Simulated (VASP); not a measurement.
# Li2O (Fm-3m) in VASP: single point with r2SCAN

Aim: the single point of Li2O with r2SCAN.

Program: VASP 6.6.1. These are calculated values, not measurements. Logs are shortened: lines on timing, memory, paths and dates and some standing lists are left out, and cuts for length are marked.

### 1 The cell of the first run

It takes space group Fm-3m (No. 225, cubic). The conventional cell has a = 4.610 Å, b = 4.610 Å, c = 4.610 Å, α = 90.00°, β = 90.00°, γ = 90.00°. Within 2.6 Å of Li (site symmetry -43m) lie 4 O at 2.00 Å and 6 Li at 2.30 to 2.31 Å. O (site symmetry m-3m) has 8 Li at 2.00 Å within 2.6 Å.

### 2 Single point, r2SCAN

POSCAR

```
Li2O
1.0
    0.0000000000      2.3050000000      2.3050000000
    2.3050000000      0.0000000000      2.3050000000
    2.3050000000      2.3050000000      0.0000000000
Li O
2 1
Direct
    0.2500000000      0.2500000000      0.2500000000
    0.7500000000      0.7500000000      0.7500000000
    0.0000000000      0.0000000000      0.0000000000
```

INCAR.step1

```
SYSTEM = Li2O
PREC     = Accurate       ! precision mode
ENCUT    = 830            ! plane-wave cutoff, eV
ISMEAR   = 0              ! smearing method
SIGMA    = 0.01           ! smearing width, eV
LREAL    = .False.        ! projectors in reciprocal space
LASPH    = .True.         ! aspherical terms in the spheres
NELM     = 120            ! most SCF steps
NBANDS   = 13             ! bands
GGA      = PE             ! functional
ALGO     = Normal         ! electronic algorithm
EDIFF    = 1E-5           ! SCF threshold, eV
LWAVE    = .True.         ! write WAVECAR
LCHARG   = .False.        ! write CHGCAR
GGA_COMPAT= .False.
```

INCAR.step2

```
SYSTEM = Li2O
PREC     = Accurate       ! precision mode
ENCUT    = 830            ! plane-wave cutoff, eV
EDIFF    = 1E-6           ! SCF threshold, eV
ISMEAR   = 0              ! smearing method
SIGMA    = 0.01           ! smearing width, eV
LREAL    = .False.        ! projectors in reciprocal space
LASPH    = .True.         ! aspherical terms in the spheres
NELM     = 120            ! most SCF steps
ALGO     = Normal         ! electronic algorithm
ISIF     = 2              ! what is computed and relaxed
LWAVE    = .False.        ! write WAVECAR
LCHARG   = .False.        ! write CHGCAR
METAGGA  = R2SCAN         ! meta-GGA
LMIXTAU  = .True.       
NBANDS   = 13             ! bands
ISTART   = 1            
GGA_COMPAT= .False.
```

KPOINTS

```
Automatic mesh
0
Gamma
  5 5 5
  0 0 0
```

Potentials or basis: VASP PAW PBE potentials, release 64 (Li_sv, O).

Launch:

```bash
$ cat potpaw_PBE.64/Li_sv/POTCAR potpaw_PBE.64/O/POTCAR > POTCAR
$ cp INCAR.step1 INCAR
$ mpirun -np 1 vasp_std > vasp.out
$ cp INCAR.step2 INCAR
$ mpirun -np 1 vasp_std > vasp.out
```

OUTCAR:

```text
SYSTEM = Li2O
   PREC = Accurate
   ENCUT = 830
   EDIFF = 1E-6
   ISMEAR = 0
   LREAL = .False.
   LASPH = .True.
   NELM = 120
   ISIF = 2
   METAGGA = R2SCAN
   ISTART = 1

 ion  position               nearest neighbor table
   1  0.250  0.250  0.250-   3 2.00   3 2.00   3 2.00   3 2.00   2 2.31   2 2.31   2 2.31   2 2.31
                             2 2.31   2 2.31
   2  0.750  0.750  0.750-   3 2.00   3 2.00   3 2.00   3 2.00   1 2.31   1 2.31   1 2.31   1 2.31
                             1 2.31   1 2.31
   3  0.000  0.000  0.000-   1 2.00   2 2.00   2 2.00   2 2.00   2 2.00   1 2.00   1 2.00   1 2.00

  LATTYP: Found a face centered cubic cell.
 ALAT       =     4.6100000000

  Lattice vectors:

 A1 = (   0.0000000000,   2.3050000000,   2.3050000000)
 A2 = (   2.3050000000,   0.0000000000,   2.3050000000)
 A3 = (   2.3050000000,   2.3050000000,   0.0000000000)

Analysis of symmetry for initial positions (statically):
=====================================================================
 Subroutine PRICEL returns:
 Original cell was already a primitive cell.

 Routine SETGRP: Setting up the symmetry group for a
 face centered cubic supercell.

 Subroutine GETGRP returns: Found 48 space group operations
 (whereof 48 operations were pure point group operations)
 out of a pool of 48 trial point group operations.

The static configuration has the point symmetry O_h .

Analysis of symmetry for dynamics (positions and initial velocities):
=====================================================================
 Subroutine PRICEL returns:
 Original cell was already a primitive cell.

 Routine SETGRP: Setting up the symmetry group for a
 face centered cubic supercell.

 Subroutine GETGRP returns: Found 48 space group operations
 (whereof 48 operations were pure point group operations)
 out of a pool of 48 trial point group operations.

The dynamic configuration has the point symmetry O_h .

 Subroutine INISYM returns: Found 48 space group operations
 (whereof 48 operations are pure point group operations),
 and found     1 'primitive' translations

----------------------------------------------------------------------------------------

                                     Primitive cell

  volume of cell :      24.4930

  direct lattice vectors                    reciprocal lattice vectors
     0.000000000  2.305000000  2.305000000    -0.216919740  0.216919740  0.216919740
     2.305000000  0.000000000  2.305000000     0.216919740 -0.216919740  0.216919740
     2.305000000  2.305000000  0.000000000     0.216919740  0.216919740 -0.216919740

  length of vectors
     3.259762261  3.259762261  3.259762261     0.375716010  0.375716010  0.375716010

  position of ions in fractional coordinates (direct lattice)
     0.250000000  0.250000000  0.250000000
     0.750000000  0.750000000  0.750000000
     0.000000000  0.000000000  0.000000000

  ion indices of the primitive-cell ions
   primitive index   ion index
                 1           1
                 2           2
                 3           3

----------------------------------------------------------------------------------------

 KPOINTS: Automatic mesh

Automatic generation of k-mesh.
 Grid dimensions read from file:
 generate k-points for:    5    5    5

 Generating k-lattice:

  Cartesian coordinates                     Fractional coordinates (reciprocal lattice)
    -0.043383948  0.043383948  0.043383948     0.200000000  0.000000000  0.000000000
     0.043383948 -0.043383948  0.043383948     0.000000000  0.200000000  0.000000000
     0.043383948  0.043383948 -0.043383948     0.000000000  0.000000000  0.200000000

  Length of vectors
     0.075143202  0.075143202  0.075143202

  Shift w.r.t. Gamma in fractional coordinates (k-lattice)
     0.000000000  0.000000000  0.000000000

 Subroutine IBZKPT returns following result:
 ===========================================

 Found     10 irreducible k-points:

 Following reciprocal coordinates:
            Coordinates               Weight
  0.000000  0.000000  0.000000      1.000000
  0.200000  0.000000  0.000000      8.000000
  0.400000  0.000000  0.000000      8.000000
  0.200000  0.200000  0.000000      6.000000
  0.400000  0.200000  0.000000     24.000000
 -0.400000  0.200000  0.000000     24.000000
 -0.200000  0.200000  0.000000     12.000000
  0.400000  0.400000  0.000000      6.000000
 -0.400000  0.400000  0.000000     12.000000
 -0.400000  0.400000  0.200000     24.000000
   k-points           NKPTS =     10   k-points in BZ     NKDIM =     10   number of bands    NBANDS=     13
   number of dos      NEDOS =    301   number of ions     NIONS =      3
   total plane-waves  NPLWV =  32768
   dimension x,y,z NGX =    32 NGY =   32 NGZ =   32
   dimension x,y,z NGXF=    64 NGYF=   64 NGZF=   64
   ions per type =               2   1
   NGX,Y,Z   is equivalent  to a cutoff of  16.32, 16.32, 16.32 a.u.
   NGXF,Y,Z  is equivalent  to a cutoff of  32.64, 32.64, 32.64 a.u.
 SYSTEM =  Li2O
   PREC   = accura    normal or accurate (medium, high low for compatibility)
   ISTART =      1    job   : 0-new  1-cont  2-samecut
   ICHARG =      0    charge: 1-file 2-atom 10-const
   ISPIN  =      1    spin polarized calculation?
   LNONCOLLINEAR =      F non collinear calculations
   LSORBIT =      F    spin-orbit coupling
   LASPH  =      T    aspherical Exc in radial PAW
   ENCUT  =  830.0 eV  61.00 Ry    7.81 a.u.   7.66  7.66  7.66*2*pi/ulx,y,z
   NELM   =    120;   NELMIN=  2; NELMDL=  0     # of ELM steps
   EDIFF  = 0.1E-05   stopping-criterion for ELM
   LREAL  =      F    real-space projection
   EDIFFG = 0.1E-04   stopping-criterion for IOM
   NSW    =      0    number of steps for IOM
   IBRION =     -1    ionic relax: 0-MD 1-quasi-New 2-CG
   NFREE  =      0    steps in history (QN), initial steepest desc. (CG)
   ISIF   =      2    stress and relaxation
   ISYM   =      2    0-nonsym 1-usesym 2-fastsym
   POTIM  = 0.5000    time-step for ionic-motion
   TEBEG  =    0.0;   TEEND  =   0.0 temperature during run
   PSTRESS=    0.0 pullay stress
   NELECT =      12.0000    total number of electrons
   NUPDOWN=      -1.0000    fix difference up-down
   EMIN   =  10.00;   EMAX   =-10.00  energy-range for DOS
   EFERMI =   0.00;   METHOD = LEGACY
   ISMEAR =     0;   SIGMA  =   0.01  broadening in eV -4-tet -1-fermi 0-gaus
   EFERMI_NEDOS =   21; number of points for ismear=-14 and -15
   IALGO  =     38    algorithm
   IMIX   =      4    mixing-type and parameters
     AMIX     =   0.40;   BMIX     =  1.00
     AMIX_MAG =   1.60;   BMIX_MAG =  1.00
  volume/ion in A,a.u.               =       8.16        55.10
  Fermi-wavevector in a.u.,A,eV,Ry     =   1.290588  2.438858 22.662103  1.665618
  Thomas-Fermi vector in A             =   2.422410
   LORBIT       =      0    0 simple, 1 ext, 2 COOP (PROOUT), +10 PAW based schemes
   METAGGA = R2SCAN    functional components
   LHFCALC =     F    Hartree Fock is set to
   AEXX    =    0.0000 exact exchange contribution
   IVDW    =     0    specifies the selected vdW correction
   LEPSILON=     F    determine dielectric tensor
   LRPA    =     F    only Hartree local field effects (RPA)
 non-spin polarized calculation
 Gauss-broadening in eV      SIGMA  =   0.01
  energy-cutoff  :      830.00
  volume of cell :       24.49
 maximum number of plane-waves:      1363
   NGX = 15   NGY = 15   NGZ = 15

 number of electron      12.0000000 magnetization

 Free energy of the ion-electron system (eV)
  ---------------------------------------------------
  ext. energy  EPLUGINS =         0.00000000
  ---------------------------------------------------
  free energy    TOTEN  =       -16.83923153 eV

  energy without entropy =      -16.83923153  energy(sigma->0) =      -16.83923153

 E-fermi :   1.1834     XC(G=0): -10.2990

 val. band max:        0.9612107886   @ k =   0.0000   0.0000   0.0000
 cond. band min:       6.9672416594   @ k =   0.4000   0.4000   0.0000
 fundamental gap:      6.0060308707
 Fermi energy:         1.1834298745

 k-point     1 :       0.0000    0.0000    0.0000
  band No.  band energies     occupation
      1     -43.3059      2.00000
      2     -42.9815      2.00000
      3     -15.4219      2.00000
      4       0.9612      2.00000
      5       0.9612      2.00000
      6       0.9612      2.00000
      7       7.0952      0.00000
      8      14.0900      0.00000
      9      14.0900      0.00000
     10      14.0900      0.00000
     11      21.2306      0.00000
     12      21.2306      0.00000
     13      21.2306      0.00000

 k-point     2 :       0.2000    0.0000    0.0000
  band No.  band energies     occupation
      1     -43.2700      2.00000
      2     -43.0080      2.00000
      3     -15.3554      2.00000
      4      -0.1354      2.00000
      5       0.7961      2.00000
      6       0.7961      2.00000
      7       8.0570      0.00000
      8      14.0168      0.00000
      9      14.4933      0.00000
     10      14.4933      0.00000
     11      19.0666      0.00000
     12      19.0666      0.00000
     13      22.5130      0.00000

 k-point     3 :       0.4000    0.0000    0.0000
  band No.  band energies     occupation
      1     -43.1813      2.00000
      2     -43.0815      2.00000
      3     -15.2381      2.00000
      4      -1.5612      2.00000
      5       0.5538      2.00000
      6       0.5538      2.00000
      7      10.1567      0.00000
      8      12.7110      0.00000
      9      14.1801      0.00000
     10      14.1801      0.00000
     11      19.8823      0.00000
     12      19.8823      0.00000
     13      24.8978      0.00000
[... 81 lines left out ...]
 k-point     9 :      -0.4000    0.4000    0.0000
  band No.  band energies     occupation
      1     -43.1576      2.00000
      2     -43.0926      2.00000
      3     -15.1699      2.00000
      4      -0.8777      2.00000
      5      -0.5634      2.00000
      6      -0.2300      2.00000
      7       7.7554      0.00000
      8      14.2524      0.00000
      9      15.5280      0.00000
     10      16.7715      0.00000
     11      18.7705      0.00000
     12      23.0106      0.00000
     13      23.9119      0.00000

 k-point    10 :      -0.4000    0.4000    0.2000
  band No.  band energies     occupation
      1     -43.1528      2.00000
      2     -43.0996      2.00000
      3     -15.1793      2.00000
      4      -1.0609      2.00000
      5      -0.4043      2.00000
      6      -0.1243      2.00000
      7       8.8073      0.00000
      8      12.7336      0.00000
      9      15.9875      0.00000
     10      16.2390      0.00000
     11      19.0446      0.00000
     12      21.6501      0.00000
     13      25.1429      0.00000

------------------------ aborting loop because EDIFF is reached ----------------------------------------

  FORCE on cell =-STRESS in cart. coord.  units (eV):
  Direction    XX          YY          ZZ          XY          YZ          ZX
  --------------------------------------------------------------------------------------
  -------------------------------------------------------------------------------------
  Total       -0.3120391     -0.3120391     -0.3120391     -0.0000000      0.0000000     -0.0000000
  in kB      -20.4115877    -20.4115877    -20.4115877     -0.0000000      0.0000000     -0.0000000
  external PRESSURE =     -20.4115877 kB  Pullay stress =       0.0000000 kB

 VOLUME and BASIS-vectors are now :
 -----------------------------------------------------------------------------
  energy-cutoff  :      830.00
  volume of cell :       24.49
      direct lattice vectors                 reciprocal lattice vectors
     0.000000000  2.305000000  2.305000000    -0.216919740  0.216919740  0.216919740
     2.305000000  0.000000000  2.305000000     0.216919740 -0.216919740  0.216919740
     2.305000000  2.305000000  0.000000000     0.216919740  0.216919740 -0.216919740

 POSITION                                       TOTAL-FORCE (eV/Angst)
 -----------------------------------------------------------------------------------
      1.15250      1.15250      1.15250         0.000000      0.000000      0.000000
      3.45750      3.45750      3.45750        -0.000000     -0.000000     -0.000000
      0.00000      0.00000      0.00000         0.000000     -0.000000      0.000000
 -----------------------------------------------------------------------------------
    total drift:                                0.000000     -0.000000      0.000000

  FREE ENERGIE OF THE ION-ELECTRON SYSTEM (eV)
  ---------------------------------------------------
  free  energy   TOTEN  =       -16.8392315315 eV

  energy  without entropy=      -16.8392315315  energy(sigma->0) =      -16.83923153
```

It took 30 s on 1 thread of AMD EPYC 7R13 (Zen 3), shared host; peak memory 0.15 GiB.

Results:

```
Free energy            : -16.8392 eV
Pressure               : -2.0 GPa
Band gap on the k mesh : 6.01 eV (least direct gap 6.13 eV)
```

Caveat: the k points lie up to 0.47 Å⁻¹ apart; the PAW data sets were made with another functional, which shifts forces and pressure a little; an odd mesh through Γ misses points on the zone boundary, where band edges can lie. r2SCAN opens gaps a little over a GGA but as a rule still falls short of measured ones.
